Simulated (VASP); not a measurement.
Wanted: the native input for a VASP 6.6.1 run.

```
Task                   : single point
Functional             : PBE
Potentials or basis    : VASP PAW PBE potentials, release 64 (Ti_sv)
Cutoff                 : 520 eV
k mesh                 : 12 × 12 × 14
Occupations            : gaussian, width 0.15 eV
Spin                   : no spin polarisation
Dipole correction      : no
Further INCAR settings : ALGO = Fast; EDIFF = 1e-06; NBANDS = 25
```

The structure of Ti lies in POSCAR:

```
Ti
1.0
    4.6859000000      0.0000000000      0.0000000000
   -2.3429500000      4.0581084396      0.0000000000
    0.0000000000      0.0000000000      2.8317615649
Ti
3
Direct
    0.0000000000      0.0000000000      0.0000000000
    0.3333333333      0.6666666667      0.5000000000
    0.6666666667      0.3333333333      0.5000000000
```

This isn't the form of Ti at room conditions, which is hcp.

The input as run:

INCAR

```
SYSTEM = Ti
ALGO = Fast
EDIFF = 1E-6
ENCUT = 520
GGA = PE
ISIF = 2
ISMEAR = 0
LASPH = .True.
LCHARG = .False.
LREAL = .False.
LWAVE = .False.
NBANDS = 25
NELM = 80
PREC = Accurate
SIGMA = 0.15
```

KPOINTS

```
k-points
0
Gamma
  12 12 14
  0 0 0
```

Potentials or basis: VASP PAW PBE potentials, release 64 (Ti_sv).

Run with:

```console
$ cat potpaw_PBE.64/Ti_sv/POTCAR > POTCAR
$ mpirun -np 1 vasp_std > vasp.out
```

It gave:

The pressure is -4.9 GPa. The band gap on the k mesh is zero (bands 18 and 19 overlap by 0.26 eV).

Caveat: the cell stands under tension.

It took 4.9 min on 1 thread of Intel(R) Xeon(R) 6975P-C (Granite Rapids), with other jobs on the host, peak memory 0.28 GiB.
